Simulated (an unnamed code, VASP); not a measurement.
**One calculation of B11N12, two programs**

```
CELL_PARAMETERS angstrom
-3.75629 3.61449 -3.48153
3.75629 3.61449 -3.48153
0.00000 -1.44580 -6.96306
ATOMIC_POSITIONS crystal
B 0.58216 0.91550 0.25131
B 0.83594 0.16927 0.49686
B 0.49721 0.49594 0.50462
B 0.24978 0.24856 0.24972
B 0.99864 0.00317 0.00025
B 0.75457 0.75392 0.74668
B 0.66983 0.33197 0.00025
B 0.42058 0.08790 0.74668
B 0.91523 0.58311 0.24972
B 0.33225 0.66559 0.00120
B 0.16261 0.83054 0.50462
N 0.33316 0.99835 0.33445
N 0.74895 0.08228 0.08505
N 0.00129 0.33462 0.32971
N 0.66502 0.66649 0.33445
N 0.41644 0.41621 0.08446
N 0.17737 0.14849 0.83976
N 0.91657 0.92129 0.58121
N 0.81516 0.51070 0.83976
N 0.58796 0.24990 0.58121
N 0.08288 0.74978 0.08446
N 0.49866 0.83199 0.83582
N 0.25701 0.59034 0.58077
```

Change from the starting cell: B vacancy after atom 11 has jumped, atoms relaxed.

Alike in both runs: functional PBEsol; k mesh 4 × 4 × 4; occupations gaussian, width 0.05 eV; no spin polarisation.

The unnamed code relaxed the structure, and its values are those at the end. VASP's run is a single point on that final structure, the one shown.

|  | VASP | unnamed code |
| --- | --- | --- |
| version | VASP 6.6.1 | unnamed code |
| potentials or method | VASP PAW PBE potentials, release 64 (B, N) | scalar-relativistic, plane waves, PAW |
| plane-wave cutoff (eV) | 520 | 420 |
| valence electrons in the cell | 93 | 93 |

```tsv
	VASP	unnamed code	unnamed code less VASP
gap on the k mesh at the Fermi level (eV)	none	none	-
pressure (GPa)	0.7	0.5	-0.23
rms of the force components (eV/Å)	0.007	0.002	-0.0050
```

VASP's potentials were made for PBE, not for PBEsol. A gap of «none» marks a metal or a gap that the smearing closes. The unnamed code's warnings: stress scf threshold loose.

Cost of the runs:

|  | unnamed code | VASP |
| --- | --- | --- |
| wall time | 97 s | not given |
| run on | 4 threads | 1 core |
| processor | Arm Neoverse V1 | AMD EPYC 9R45 (Zen 5) |
| launch command | `dft run input.yaml --threads 4 --pin off --max-ram 9216MiB --backend cpu --events-out ev --progress --plain --runs-dir out` | `mpirun -np 1 vasp_std > vasp.out` |

Each time is that of a single run on a host shared with other jobs, which can slow it. The unnamed code's time covers its whole relaxation, of 7 steps. The unnamed code was a development build.
